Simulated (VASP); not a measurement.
# Al16HO24 (a cell with a defect) in VASP: a series of runs

Runs on Al16HO24 (a cell with a defect). Level: PBE. Tasks: single point.

Everything below comes from runs of VASP 6.6.1. Logs are shortened: lines on timing, memory, paths and dates and some standing lists are left out, and cuts for length are marked.

### 1 The cell of the first run

The cell holds a defect, 41 atoms: a = 5.181 Å, b = 10.361 Å, c = 10.361 Å, α = 55.29°, β = 55.29°, γ = 55.29°.

### 2 Single point, PBE

Contents of INCAR:

```
SYSTEM = Al16HO24
PREC = Accurate ; ENCUT = 520
EDIFF = 1E-6 ; ISMEAR = -1
SIGMA = 0.01 ; LREAL = Auto
LASPH = .TRUE. ; NELM = 120
ALGO = Normal ; ISIF = 2
LWAVE = .FALSE. ; LCHARG = .TRUE.
GGA = PE ; LELF = .TRUE.
LVHAR = .TRUE. ; NELECT = 194.0
NBANDS = 122 ; GGA_COMPAT = .FALSE.
```

Contents of KPOINTS:

```
Automatic mesh
0
G
  1 1 1
  0 0 0
```

Contents of POSCAR:

```
Al16HO24
1.0
    2.4039417600      1.3879164200      4.3742070900
   -4.8078835200      2.7758328500      8.7484141900
    0.0000000000     -5.5516656900      8.7484141900
Al O H
16 24 1
Direct
    0.6508222013      0.3316504365      0.3015284222
    0.8474029367      0.4284465916      0.4231084336
    0.1461464729      0.0762727732      0.0762917983
    0.3503147266      0.1776156175      0.1731822268
    0.6656493689      0.3255387342      0.8177966857
    0.8448507459      0.4261598644      0.9399382212
    0.1508668829      0.0752633042      0.5721086524
    0.3627137989      0.1777632184      0.6709570832
    0.6306558941      0.8293938535      0.3260807613
    0.8528487061      0.9209226058      0.4312772199
    0.1259993183      0.5861048861      0.0721035346
    0.3292660194      0.6838845659      0.1822820420
    0.6383052843      0.8266599455      0.8263783293
    0.8428131795      0.9390863525      0.9194555800
    0.1483909546      0.5704778831      0.5789335435
    0.3502743408      0.6746983578      0.6799610397
    0.4474755790      0.0223123606      0.3800909862
    0.9695485282      0.1063272838      0.2911526341
    0.0557046138      0.3763690696      0.2224341386
    0.7526190186      0.2105024558      0.0341956696
    0.2592955994      0.2865698626      0.4564822163
    0.4805786956      0.5157265531      0.1202678273
    0.4446384683      0.0264091219      0.8768224910
    0.9588124433      0.1320109503      0.7649217556
    0.0579228784      0.3716662891      0.7250354818
    0.7537153714      0.2182793847      0.5354692074
    0.2995520310      0.2722652559      0.9465699696
    0.5587452627      0.4778192027      0.6204123512
    0.4370029382      0.5253227541      0.3798493694
    0.9091895596      0.6380195646      0.2804635351
    0.0474596645      0.8739792160      0.2292870891
    0.7338826411      0.7216177583      0.0341879460
    0.2463526395      0.7799569981      0.4728618899
    0.5554346182      0.9750054165      0.1218650273
    0.4416906885      0.5238882516      0.8806801869
    0.9412714229      0.6269071762      0.7799777290
    0.0524634308      0.8732486997      0.7248895212
    0.7474334235      0.7153389647      0.5407677058
    0.2284884563      0.8018813114      0.9588780491
    0.5570014947      0.9769226176      0.6215290342
    0.8713638871      0.3156235025      0.1196457731
```

Potentials or basis: VASP PAW PBE potentials, release 64 (Al, O, H).

Command:

```sh
$ cat potpaw_PBE.64/Al/POTCAR potpaw_PBE.64/O/POTCAR potpaw_PBE.64/H/POTCAR > POTCAR
$ mpirun -np 1 vasp_gam > vasp.out
```

OUTCAR:

```text
SYSTEM = Al16HO24
   PREC = Accurate
   ENCUT = 520
   EDIFF = 1E-6
   ISMEAR = -1
   LREAL = Auto
   LASPH = .TRUE.
   NELM = 120
   ISIF = 2
   GGA = PE
   NELECT = 194.0

 ion  position               nearest neighbor table
   1  0.651  0.332  0.302-  41 1.60  21 1.85  22 1.96  18 1.97  19 2.00  29 2.05  26 2.25   2 2.77
                             4 2.79  12 2.81   6 2.94   8 2.95   2 3.26  10 3.32
   2  0.847  0.428  0.423-  28 1.88  21 1.88  30 1.90  19 1.96  29 1.97  26 2.00   1 2.77  15 2.80
                            11 2.81   7 2.83   5 3.25   1 3.26   9 3.28
   3  0.146  0.076  0.076-  20 1.84  23 1.90  31 1.92  34 1.97  18 2.01  27 2.02   4 2.63  14 2.79
                             6 2.79  10 2.85  12 3.22   4 3.27   8 3.31
   4  0.350  0.178  0.173-  20 1.83  19 1.89  18 1.95  17 1.95  34 1.98  27 2.08   3 2.63   9 2.79
                             1 2.79   5 2.86   3 3.27   7 3.27  11 3.33
   5  0.666  0.326  0.818-  27 1.78  24 1.86  28 1.90  25 1.91  35 1.99  20 2.04   6 2.74   8 2.79
                            16 2.80   4 2.86  14 3.18   2 3.25   6 3.33
   6  0.845  0.426  0.940-  41 1.58  36 1.91  27 1.97  22 1.97  35 2.03  20 2.09  25 2.10   5 2.74
                             3 2.79  11 2.87  15 2.88   1 2.94  13 3.25   5 3.33
   7  0.151  0.075  0.572-  26 1.83  17 1.85  37 1.92  24 1.93  40 1.98  21 2.05   8 2.69  14 2.78
                            10 2.81   2 2.83   8 3.22   4 3.27  16 3.27
   8  0.363  0.178  0.671-  26 1.82  25 1.87  23 1.91  24 1.96  40 1.96  21 2.08   7 2.69   5 2.79
                            13 2.81   1 2.95  15 3.22   7 3.22   3 3.31
   9  0.631  0.829  0.326-  30 1.81  33 1.83  34 1.88  17 1.93  31 2.01  38 2.11  10 2.69   4 2.79
                            12 2.79  16 2.83  10 3.19   2 3.28  14 3.31
  10  0.853  0.921  0.431-  18 1.82  33 1.84  40 1.85  31 1.96  17 1.98  38 2.00   9 2.69  15 2.81
                             7 2.81   3 2.85   9 3.19  13 3.23   1 3.32
  11  0.126  0.586  0.072-  22 1.81  32 1.81  35 1.89  19 1.92  30 2.02  39 2.08  12 2.71   2 2.81
                            14 2.82   6 2.87  16 3.21  12 3.25   4 3.33
  12  0.329  0.684  0.182-  22 1.79  31 1.80  32 1.87  29 1.90  30 2.03  39 2.13  11 2.71   9 2.79
                             1 2.81  13 2.85   3 3.22  15 3.24  11 3.25
  13  0.638  0.827  0.826-  39 1.83  36 1.88  40 1.90  23 1.96  37 1.99  32 2.00  14 2.69   8 2.81
                            12 2.85  16 2.85  10 3.23  14 3.25   6 3.25
  14  0.843  0.939  0.919-  39 1.79  34 1.86  24 1.88  23 1.93  37 1.98  32 2.11  13 2.69   7 2.78
                             3 2.79  11 2.82   5 3.18  13 3.25   9 3.31
  15  0.148  0.570  0.579-  38 1.85  25 1.87  29 1.87  28 1.97  36 1.99  33 2.02  16 2.68   2 2.80
[... 25 lines left out ...]
  39  0.228  0.802  0.959-  14 1.79  13 1.83  11 2.08  12 2.13
  40  0.557  0.977  0.622-  10 1.85  13 1.90   8 1.96   7 1.98
  41  0.871  0.316  0.120-   6 1.58   1 1.60

  LATTYP: Found a base centered monoclinic cell.
 ALAT       =    14.1357249055
 B/A-ratio  =     0.6802457681
 C/A-ratio  =     0.3664920511
 COS(beta)  =    -0.1016821385

  Lattice vectors:

 A1 = (   7.2118252800,  -1.3879164300,  -4.3742071000)
 A2 = (   2.4039417600,   6.9395821100,  -4.3742071000)
 A3 = (   2.4039417600,   1.3879164200,   4.3742070900)

[... 197 lines left out ...]
   IALGO  =     38    algorithm
   IMIX   =      4    mixing-type and parameters
     AMIX     =   0.40;   BMIX     =  1.00
     AMIX_MAG =   1.60;   BMIX_MAG =  1.00
  volume/ion in A,a.u.               =       8.54        57.65
  Fermi-wavevector in a.u.,A,eV,Ry     =   1.344444  2.540631 24.592943  1.807530
  Thomas-Fermi vector in A             =   2.472437
   LORBIT       =      0    0 simple, 1 ext, 2 COOP (PROOUT), +10 PAW based schemes
   GGA     = PE    functional components
   LHFCALC =     F    Hartree Fock is set to
   AEXX    =    0.0000 exact exchange contribution
   IVDW    =     0    specifies the selected vdW correction
   LEPSILON=     F    determine dielectric tensor
   LRPA    =     F    only Hartree local field effects (RPA)
 non-spin polarized calculation
  energy-cutoff  :      520.00
  volume of cell :      350.27
 maximum number of plane-waves:      4692
 NGX is ok and might be reduce to    40

 number of electron     194.0000009 magnetization

 Free energy of the ion-electron system (eV)
  ---------------------------------------------------
  ext. energy  EPLUGINS =         0.00000000
  ---------------------------------------------------
  free energy    TOTEN  =      -286.55132865 eV

  energy without entropy =     -286.55132865  energy(sigma->0) =     -286.55132865

 E-fermi :   8.8891     XC(G=0): -11.6061

 val. band max:        8.5679923776   @ k =   0.0000   0.0000   0.0000
 cond. band min:      11.9645618924   @ k =   0.0000   0.0000   0.0000
 fundamental gap:      3.3965695149
 Fermi energy:         8.8891190999

 k-point     1 :       0.0000    0.0000    0.0000
  band No.  band energies     occupation
      1     -13.1992      2.00000
      2     -12.1934      2.00000
      3     -12.1668      2.00000
      4     -12.0987      2.00000
      5     -11.9581      2.00000
      6     -11.9087      2.00000
[... 101 lines left out ...]
    108      15.3854      0.00000
    109      15.5403      0.00000
 [bands above 109 left out]

------------------------ aborting loop because EDIFF is reached ----------------------------------------

  FORCE on cell =-STRESS in cart. coord.  units (eV):
  Direction    XX          YY          ZZ          XY          YZ          ZX
  --------------------------------------------------------------------------------------
  -------------------------------------------------------------------------------------
  Total       32.5200783     22.3185755     17.6522468     -5.1204102      0.4460096     -0.5836001
  in kB      148.7525182    102.0890626     80.7444602    -23.4216508      2.0401258     -2.6694886
  external PRESSURE =     110.5286803 kB  Pullay stress =       0.0000000 kB

 VOLUME and BASIS-vectors are now :
 -----------------------------------------------------------------------------
  energy-cutoff  :      520.00
  volume of cell :      350.27
      direct lattice vectors                 reciprocal lattice vectors
     2.403941760  1.387916420  4.374207090     0.207991728  0.120084080  0.076204287
    -4.807883520  2.775832850  8.748414190    -0.103995864  0.060042040  0.038102144
     0.000000000 -5.551665690  8.748414190    -0.000000000 -0.120084080  0.038102144

 POSITION                                       TOTAL-FORCE (eV/Angst)
 -----------------------------------------------------------------------------------
     -0.03000      0.14991      8.38614         0.004846      0.014887     -0.016391
     -0.02281      0.01646     11.15647         0.008216     -0.003998      0.006902
     -0.01538     -0.00899      1.97397        -0.010817      0.006459     -0.004927
     -0.01182      0.01779      4.60127        -0.002124     -0.002105      0.004815
      0.03503     -2.71263     12.91406         0.008511      0.016461     -0.006311
     -0.01795     -2.86269     15.64674        -0.005303     -0.007159      0.009557
[... 33 lines left out ...]
     -3.35793      0.03432     16.42036         0.009015      0.007118      0.001597
      0.57723      1.42126      7.61944         0.006315     -0.012704     -0.007328
 -----------------------------------------------------------------------------------
    total drift:                               -0.003269     -0.004795      0.007148

  FREE ENERGIE OF THE ION-ELECTRON SYSTEM (eV)
  ---------------------------------------------------
  free  energy   TOTEN  =      -286.5513286532 eV

  energy  without entropy=     -286.5513286532  energy(sigma->0) =     -286.55132865
```

Wall time 3 min (1 thread of Intel Xeon 8481C, shared host); peak memory 0.52 GiB.

Results:

- Free energy: -286.5513 eV
- Largest force: 0.028 eV/Å

Forces on the atoms (eV/Å):
```
Al   0.005  0.015 -0.016
Al   0.008 -0.004  0.007
Al  -0.011  0.006 -0.005
Al  -0.002 -0.002  0.005
Al   0.009  0.016 -0.006
Al  -0.005 -0.007  0.010
Al   0.008 -0.009 -0.010
Al   0.002 -0.001  0.004
Al  -0.003  0.004 -0.003
Al  -0.003  0.001  0.016
Al   0.016 -0.016 -0.016
Al   0.003  0.013  0.013
Al  -0.007 -0.010 -0.017
Al  -0.004 -0.009  0.002
Al   0.001 -0.004 -0.007
Al   0.000  0.002  0.008
O    0.002  0.004  0.000
O   -0.018 -0.009 -0.010
O   -0.010  0.006  0.006
O    0.010  0.001  0.010
O    0.007  0.013  0.014
O    0.008 -0.001  0.013
O   -0.006 -0.001 -0.001
O    0.001 -0.006  0.007
O    0.004  0.003  0.002
O   -0.022  0.002 -0.014
O   -0.001 -0.006 -0.011
O   -0.001  0.002  0.004
O    0.002 -0.003  0.002
O    0.007 -0.001 -0.004
O   -0.011 -0.001  0.006
O   -0.013  0.008 -0.007
O   -0.002  0.002 -0.001
O    0.003 -0.006 -0.001
O   -0.010  0.002 -0.002
O   -0.003 -0.002  0.002
O    0.002  0.004 -0.007
O   -0.004 -0.004 -0.001
O    0.023  0.005  0.015
O    0.009  0.007  0.002
H    0.006 -0.013 -0.007
```

Caveat: the k points lie up to 1.22 Å⁻¹ apart, too coarse for converged energies, forces and pressures; the cell carries a net charge on a neutralising background, which shifts energy and pressure; the cell is charged against a uniform background, so pressure and absolute levels hang on convention.

### 3 Single point, PBE

Contents of INCAR:

```
ALGO = Normal
EDIFF = 1E-6
ENCUT = 520
GGA = PE
GGA_COMPAT = False
ISIF = 2
ISMEAR = -1
LASPH = True
LCHARG = True
LELF = True
LREAL = Auto
LVHAR = True
LWAVE = False
NBANDS = 122
NELECT = 192.0
NELM = 120
PREC = Accurate
SIGMA = 0.01
```

Contents of KPOINTS:

```
k-points
0
Gamma
  1 1 1
```

Contents of POSCAR:

```
Al16HO24
1.0
    2.4039417600      1.3879164200      4.3742070900
   -4.8078835200      2.7758328500      8.7484141900
    0.0000000000     -5.5516656900      8.7484141900
Al O H
16 24 1
Direct
    0.6282158237      0.3209577034      0.3292582976
    0.8313743593      0.4350605691      0.4311742957
    0.1442616585      0.0733515327      0.0743734839
    0.3740398203      0.1606640304      0.1766164529
    0.6446830012      0.3274119229      0.8213880570
    0.8490947726      0.4292796141      0.9199258955
    0.1434423405      0.0771310351      0.5710716419
    0.3490056088      0.1751694179      0.6801745369
    0.6513384011      0.8215241833      0.3245579214
    0.8520999993      0.9282445703      0.4249192014
    0.1613201781      0.5922240631      0.0653951360
    0.3626932282      0.6785304560      0.1770728050
    0.6499720741      0.8281999752      0.8192335176
    0.8512797024      0.9326359109      0.9208883894
    0.1413123275      0.5769689706      0.5743998828
    0.3484322536      0.6789159578      0.6760679179
    0.4453414624      0.0235246837      0.3776850832
    0.9445872502      0.1306803158      0.2716373702
    0.0720173132      0.3742127735      0.2014390245
    0.7517809322      0.2154764301      0.0315870341
    0.2353467683      0.2889350207      0.4552332772
    0.5623862480      0.4797815457      0.1188175802
    0.4444624363      0.0265979429      0.8776656285
    0.9415282743      0.1334431531      0.7696463869
    0.0536479011      0.3737090182      0.7231147904
    0.7437581498      0.2208521216      0.5285011538
    0.2431005335      0.2909393538      0.9640472854
    0.5469322345      0.4800518209      0.6232595830
    0.4504746400      0.5224903616      0.3773676544
    0.9490184495      0.6275166753      0.2722076174
    0.0553143195      0.8719477885      0.2260888960
    0.7574126723      0.7170285924      0.0330172989
    0.2502332823      0.7854365068      0.4635023941
    0.5570598236      0.9755366063      0.1201241342
    0.4425934775      0.5275986684      0.8782521756
    0.9405272479      0.6320262783      0.7721216938
    0.0534405046      0.8751567801      0.7240282678
    0.7483661036      0.7167472993      0.5329903613
    0.2505777096      0.7907920823      0.9628311313
    0.5517829866      0.9821149253      0.6184469187
    1.0376083296      0.4071695967      0.0990339496
```

Potentials or basis: VASP PAW PBE potentials, release 64 (Al, O, H).

Command:

```sh
$ cat potpaw_PBE.64/Al/POTCAR potpaw_PBE.64/O/POTCAR potpaw_PBE.64/H/POTCAR > POTCAR
$ mpirun -np 1 vasp_gam > vasp.out
```

It took 4.3 min on 1 thread of Intel Xeon (Emerald Rapids), shared host; peak memory 0.5 GiB.

Results (log left out):

| Item | Value |
| --- | --- |
| Free energy | -307.6158 eV |
| Largest force | 0.100 eV/Å |

Forces on the atoms (eV/Å):
```
Al  -0.004 -0.027 -0.008
Al   0.011  0.010  0.004
Al   0.005  0.017 -0.015
Al   0.014 -0.001  0.007
Al   0.009 -0.001 -0.004
Al   0.003  0.006  0.018
Al   0.006  0.005 -0.006
Al   0.003  0.004  0.002
Al  -0.004  0.009 -0.005
Al  -0.006 -0.008  0.007
Al  -0.003  0.008 -0.004
Al  -0.017 -0.008  0.006
Al  -0.008 -0.006 -0.003
Al  -0.002 -0.001  0.018
Al   0.000 -0.002 -0.010
Al  -0.001  0.003  0.009
O   -0.005 -0.004  0.005
O   -0.005  0.001  0.006
O    0.003 -0.048  0.054
O    0.010 -0.004  0.007
O    0.006  0.009  0.007
O    0.012 -0.002  0.017
O   -0.005 -0.006  0.003
O   -0.005 -0.007 -0.006
O   -0.001  0.003 -0.002
O    0.002 -0.004 -0.002
O   -0.001 -0.003  0.004
O   -0.004 -0.001 -0.007
O   -0.008  0.007 -0.007
O   -0.002  0.009  0.003
O    0.009 -0.002 -0.010
O    0.011 -0.001  0.005
O   -0.002 -0.002 -0.010
O    0.014  0.003 -0.008
O   -0.015 -0.010 -0.001
O    0.005 -0.002 -0.007
O    0.000 -0.001  0.004
O    0.004 -0.003  0.001
O   -0.001 -0.001  0.002
O    0.011  0.001 -0.002
H   -0.039  0.059 -0.070
```

Levels at points of the mesh, in eV from the Fermi level:
```
           k point  band 93  band 94  band 95  band 96  band 97  band 98  band 99  band 100
(0.00, 0.00, 0.00)    -0.50    -0.48    -0.29    -0.28     5.38     8.12     8.54      8.55
```

Caveat: the k points lie up to 1.22 Å⁻¹ apart, too coarse for converged energies, forces and pressures; the cell carries a net charge on a neutralising background, which shifts energy and pressure; the cell is charged against a uniform background, so pressure and absolute levels hang on convention.
